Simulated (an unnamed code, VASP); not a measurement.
**Two plane-wave programs on SiC**

Contents of INCAR:

```
PREC = Accurate
ENCUT = 520
EDIFF = 1E-6
ISMEAR = 0
SIGMA = 0.05
LREAL = False
LASPH = True
NELM = 100
ALGO = Normal
ISIF = 2
LWAVE = False
LCHARG = True
GGA = CA
LELF = True
LVHAR = True
NBANDS = 16
```

Contents of KPOINTS:

```
regular mesh
0
Gamma
  12 12 6
```

Contents of POSCAR:

```
SiC
1.0
    3.1423316029      0.0000000000      0.0000000000
   -1.5711658015      2.7213389952      0.0000000000
    0.0000000000      0.0000000000      4.7449207204
Si C
2 2
Direct
    0.3333333333      0.6666666667      0.0046041256
    0.6666666667      0.3333333333      0.5046041256
    0.3333333333      0.6666666667      0.3953475106
    0.6666666667      0.3333333333      0.8953475106
```

Input for the unnamed code:

```yaml
crystal:
  lattice:
    - [3.1423316029, 0.0, 0.0]
    - [-1.5711658015, 2.7213389952, 0.0]
    - [0.0, 0.0, 4.7449207204]
  atoms:
    - { symbol: Si, position: [0.3333333333, 0.6666666667, 0.0046041256] }
    - { symbol: Si, position: [0.6666666667, 0.3333333333, 0.5046041256] }
    - { symbol: C, position: [0.3333333333, 0.6666666667, 0.3953475106] }
    - { symbol: C, position: [0.6666666667, 0.3333333333, 0.8953475106] }
basis:
  ecutwfc: 520.0
kpoints:
  mp_grid: { grid: [12, 12, 6] }
hamiltonian:
  xc: lda
  pseudopotentials: { kind: paw, paw: { folder: soft_1 } }
scf:
  occupations: { method: gaussian, width: 0.05 }
output:
  forces: true
  stress: true
  eigenvalues: true
  write_density: true
  write_potential: true
  elf: true
  volumetric_format: npy
```

Alike in both runs: task single point; functional LDA; k mesh 12 × 12 × 6; occupations gaussian, width 0.05 eV; no spin polarisation.

|  | VASP | unnamed code |
| --- | --- | --- |
| version | VASP 6.6.1 | unnamed code |
| potentials or method | VASP PAW LDA potentials, release 64 (Si, C), cutoff 520 eV | scalar-relativistic, plane waves, PAW |
| valence electrons in the cell | 16 | 16 |

```csv
,VASP,unnamed code,unnamed code less VASP
gap on the k mesh at the Fermi level (eV),1.45,1.47,+0.017
least direct gap on the mesh (eV),2.99,3.00,+0.002
pressure (GPa),0.0,-0.4,-0.40
"traceless stress, the component that is largest in VASP (GPa)",24.54,24.41,-0.131
rms of the force components (eV/Å),0.168,0.170,+0.0018
```

LDA's correlation is that of Perdew and Zunger in VASP and of Perdew and Wang (1992) in the unnamed code. Atom by atom the forces differ by 0.002 eV/Å (rms over components).

Time and hardware:

- unnamed code: 13 s of wall time on 1 thread of an Arm Neoverse N1, started by `dft run input.yaml --threads 1 --pin off --max-ram 2048MiB --backend cpu --events-out ev --progress --plain --runs-dir out`.

Each run was timed once on a shared host, so it is rough. A time includes anything else that the run computed. The unnamed code was a development build.
